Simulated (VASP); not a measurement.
Write the native input for VASP 6.6.1 that does the following.

```
Task                   : single point
Functional             : LDA
Potentials or basis    : VASP PAW LDA potentials, release 64 (Ca_sv)
Cutoff                 : 520 eV
k mesh                 : 16 × 16 × 16
Occupations            : gaussian, width 0.15 eV
Spin                   : no spin polarisation
Dipole correction      : no
Further INCAR settings : ALGO = Fast; EDIFF = 1e-07; NBANDS = 11
```

The structure of Ca lies in POSCAR:

```
Ca
1.0
   -2.2400000000      2.2400000000      2.3520000000
    2.2400000000     -2.2400000000      2.3520000000
    2.2400000000      2.2400000000     -2.3520000000
Ca
1
Direct
    0.0000000000      0.0000000000      0.0000000000
```

This cell differs from its parent crystal: strain +0.000 along x and y, +0.050 along z.

These files were run (other wordings do the same):

INCAR

```
  PREC = Accurate
  ENCUT = 520
  EDIFF = 1E-7
  ISMEAR = 0
  SIGMA = 0.15
  LREAL = F
  LASPH = T
  NELM = 60
  ALGO = Fast
  ISIF = 2
  LWAVE = F
  LCHARG = F
  GGA = CA
  NBANDS = 11
```

KPOINTS

```
regular mesh
0
Gamma
  16 16 16
```

Potentials or basis: VASP PAW LDA potentials, release 64 (Ca_sv).

Launch:

```console
$ cat potpaw_LDA.64/Ca_sv/POTCAR > POTCAR
$ mpirun -np 1 vasp_std > vasp.out
```

Results of the run:

The pressure is -2.9 GPa and the band gap on the k mesh is zero (bands 5 and 6 overlap by 0.38 eV).

Caveat: the cell differs from its parent crystal (strain +0.000 along x and y, +0.050 along z).

It took 98 s on 1 thread of AMD EPYC 9R45 96-Core Processor (Zen 5) (shared host), peak memory 0.26 GiB.
